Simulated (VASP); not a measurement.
A run of VASP 6.6.1 is set up as follows.

Contents of INCAR:

```
ALGO = Normal ; EDIFF = 1E-6
ENCUT = 500 ; GGA = PS
GGA_COMPAT = F ; ISIF = 2
ISMEAR = 0 ; LASPH = T
LCHARG = T ; LELF = T
LREAL = F ; LVHAR = T
LWAVE = F ; NBANDS = 17
NELM = 120 ; PREC = Accurate
SIGMA = 0.1
```

Contents of KPOINTS:

```
k-points
0
Gamma
  15 15 8
```

File POSCAR:

```
Hf
1.0
    3.1605956814      0.0000000000      0.0000000000
   -1.5802978407      2.7371561512      0.0000000000
    0.0000000000      0.0000000000      4.9951444056
Hf
2
Direct
    0.3333333333      0.6666666667      0.2500000000
    0.6666666667      0.3333333333      0.7500000000
```

Potentials or basis: VASP PAW PBE potentials, release 64 (Hf_pv).

Run with:

```console
$ cat potpaw_PBE.64/Hf_pv/POTCAR > POTCAR
$ mpirun -np 1 vasp_std > vasp.out
```

**Question.** Estimate the pressure.

**Answer.** -0.4 GPa.

**Question.** Estimate the band gap on the k mesh.

**Answer.** Zero (bands 10 and 11 overlap by 1.61 eV).

Stress tensor (GPa, compression positive):
```
-0.35  0.00  0.00
 0.00 -0.35  0.00
 0.00  0.00 -0.44
```

Caveat: the PAW data sets were made with another functional, which shifts forces and pressure a little; spin-orbit coupling is left out, which moves the levels of the heavy elements.

Cost: the PBEsol single point behind this (2 atoms in its input) took 87 s of wall time on one MPI rank of Intel Xeon (Emerald Rapids). The host was shared, so the time is rough.
